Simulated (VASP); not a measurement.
Write the native input for VASP 6.6.1 that does the following.

| Quantity | Value |
| --- | --- |
| Task | single point |
| Functional | PBE |
| Potentials or basis | VASP PAW PBE potentials, release 64 (Ba_sv, As) |
| Cutoff | 520 eV |
| k mesh | 4 × 4 × 4 |
| Occupations | gaussian, width 0.1 eV |
| Spin | no spin polarisation |
| Dipole correction | no |
| Further INCAR settings | ALGO = Normal; EDIFF = 1e-06; NBANDS = 14 |

The structure of BaAs lies in POSCAR:

```
BaAs
1.0
    4.0245855900      0.0000000000      0.0000000000
    0.0000000000      4.0245855900      0.0000000000
    0.0000000000      0.0000000000      4.0245855900
Ba As
1 1
Direct
    0.0000000000      0.0000000000      0.0000000000
    0.5000000000      0.5000000000      0.5000000000
```

The cell was generated, and may not be a known phase.

These files were run (other wordings do the same):

INCAR

```
SYSTEM = BaAs
PREC     = Accurate       ! precision mode
ENCUT    = 520            ! plane-wave cutoff, eV
EDIFF    = 1E-6           ! SCF threshold, eV
ISMEAR   = 0              ! smearing method
SIGMA    = 0.1            ! smearing width, eV
LREAL    = .FALSE.        ! projectors in reciprocal space
LASPH    = .TRUE.         ! aspherical terms in the spheres
NELM     = 60             ! most SCF steps
ALGO     = Normal         ! electronic algorithm
ISIF     = 2              ! what is computed and relaxed
LWAVE    = .FALSE.        ! write WAVECAR
LCHARG   = .FALSE.        ! write CHGCAR
GGA      = PE             ! functional
NBANDS   = 14             ! bands
```

KPOINTS

```
Automatic mesh
0
G
  4 4 4
  0 0 0
```

Potentials or basis: VASP PAW PBE potentials, release 64 (Ba_sv, As).

Launch:

```sh
$ cat potpaw_PBE.64/Ba_sv/POTCAR potpaw_PBE.64/As/POTCAR > POTCAR
$ mpirun -np 1 vasp_std > vasp.out
```

Results of the run:

```json
{
 "Pressure": "0.6 GPa",
 "Band gap on the k mesh": "zero (an odd number of electrons rules out a gap without spin polarisation)"
}
```

Caveat: the k points lie up to 0.39 Å⁻¹ apart, too coarse for converged energies and pressures of a metal; spin-orbit coupling is left out, which moves the levels of the heavy elements; an odd number of electrons without spin polarisation forces a metal; a magnetic or distorted state may lie lower.

It took 4.5 s on 1 thread of Intel Xeon 8481C, with other jobs on the host, peak memory 0.17 GiB.
